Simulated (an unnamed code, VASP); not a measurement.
# Al2Cu in VASP and in the unnamed code

Contents of INCAR:

```
SYSTEM = Al2Cu
PREC = Accurate
ENCUT = 520
EDIFF = 1E-6
ISMEAR = 0
SIGMA = 0.15
LREAL = .FALSE.
LASPH = .TRUE.
NELM = 80
ALGO = Fast
ISIF = 2
LWAVE = .FALSE.
LCHARG = .TRUE.
GGA = PE
LELF = .TRUE.
LVHAR = .TRUE.
NBANDS = 26
```

File KPOINTS:

```
Automatic mesh
0
G
  12 12 12
  0 0 0
```

The input POSCAR:

```
Al2Cu
1.0
   -2.9807960485      2.9807960485      2.3683689267
    2.9807960485     -2.9807960485      2.3683689267
    2.9807960485      2.9807960485     -2.3683689267
Al Cu
4 2
Direct
    0.1587211842      0.6587211842      0.8174423684
    0.6587211842      0.8412788158      0.5000000000
    0.8412788158      0.3412788158      0.1825576316
    0.3412788158      0.1587211842      0.5000000000
    0.7500000000      0.7500000000      0.0000000000
    0.2500000000      0.2500000000      0.0000000000
```

Input for the unnamed code:

```yaml
crystal:
  lattice:
    - [-2.9807960485, 2.9807960485, 2.3683689267]
    - [2.9807960485, -2.9807960485, 2.3683689267]
    - [2.9807960485, 2.9807960485, -2.3683689267]
  atoms:
    - { symbol: Al, position: [0.1587211842, 0.6587211842, 0.8174423684] }
    - { symbol: Al, position: [0.6587211842, 0.8412788158, 0.5] }
    - { symbol: Al, position: [0.8412788158, 0.3412788158, 0.1825576316] }
    - { symbol: Al, position: [0.3412788158, 0.1587211842, 0.5] }
    - { symbol: Cu, position: [0.75, 0.75, 0.0] }
    - { symbol: Cu, position: [0.25, 0.25, 0.0] }
basis:
  ecutwfc: 420
kpoints:
  mp_grid: { grid: [12, 12, 12] }
hamiltonian:
  xc: pbe
scf:
  occupations: { method: gaussian, width: 0.15 }
output:
  forces: true
  stress: true
  eigenvalues: true
```

Change from the starting cell: strain -0.015 along x and y, -0.030 along z, atoms carried along.

Alike in both runs: task single point; functional PBE; k mesh 12 × 12 × 12; occupations gaussian, width 0.15 eV; no spin polarisation.

|  | VASP | unnamed code |
| --- | --- | --- |
| version | VASP 6.6.1 | unnamed code |
| potentials or method | VASP PAW PBE potentials, release 64 (Al, Cu) | scalar-relativistic, plane waves, PAW |
| plane-wave cutoff (eV) | 520 | 420 |
| valence electrons in the cell | 34 | 50 |

VASP gave:

| Item | Value |
| --- | --- |
| gap on the k mesh at the Fermi level (eV) | none |
| pressure (GPa) | 7.2 |
| traceless stress, the component that is largest in VASP (GPa) | 1.19 |
| rms of the force components (eV/Å) | 0.049 |

Q: Which values does the unnamed code return?

A: gap on the k mesh at the Fermi level (eV): none; pressure (GPa): 7.0; traceless stress, the component that is largest in VASP (GPa): 1.18; rms of the force components (eV/Å): 0.048.

Atom by atom the forces differ by 0.002 eV/Å (rms over components). A gap of «none» marks a metal or a gap that the smearing closes. VASP's potentials hold 34 valence electrons a cell and the unnamed code's 50, so a difference there can come from the potentials and not from the codes.

Run times:

- unnamed code: 10 s of wall time on 2 threads of an Arm Neoverse V2, started by `dft run input.yaml --threads 2 --pin off --max-ram 5120MiB --backend cpu --events-out ev --progress --plain --runs-dir out`.

Each time is that of a single run on a shared host, so it is rough. A time includes anything else that the run computed. The unnamed code was a development build.
